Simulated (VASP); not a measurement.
Input of a VASP 6.6.1 run:

The input INCAR:

```
PREC = Accurate
ENCUT = 520
EDIFF = 1E-6
ISMEAR = -1
SIGMA = 0.1
LREAL = F
LASPH = T
NELM = 80
ALGO = Normal
ISIF = 2
LWAVE = F
LCHARG = T
LELF = T
LVHAR = T
NBANDS = 18
```

KPOINTS

```
regular mesh
0
Gamma
  17 17 13
```

POSCAR

```
La
1.0
   -2.9173700286      2.9159283734      1.8073289617
    2.9159283734     -2.9173700286      1.8073289617
    2.9319858921      2.9319858921     -1.8099693559
La
2
Direct
    0.0001551023      0.9998448977      0.0000000000
    0.7498448977      0.2501551023      0.5000000000
```

Potentials or basis: VASP PAW LDA potentials, release 64 (La).

The run is started by

```bash
$ cat potpaw_LDA.64/La/POTCAR > POTCAR
$ mpirun -np 1 vasp_std > vasp.out
```

Task: What does it give for the largest force?

Result: 0.006 eV/Å.

Task: Estimate the band gap on the k mesh.

Result: Zero (bands 11 and 12 overlap by 1.45 eV).

Task: Predict the pressure.

Result: -0.1 GPa.

Stress tensor (GPa, compression positive):
```
-0.19 -0.05  0.02
-0.05 -0.19  0.02
 0.02  0.02 -0.01
```

Caveat: spin-orbit coupling is left out, which moves the levels of the heavy elements.

The LDA single point behind this (2 atoms in its input) took 35 min on one MPI rank of virtual AMD Turin. The host was shared with other jobs, which can slow a run.
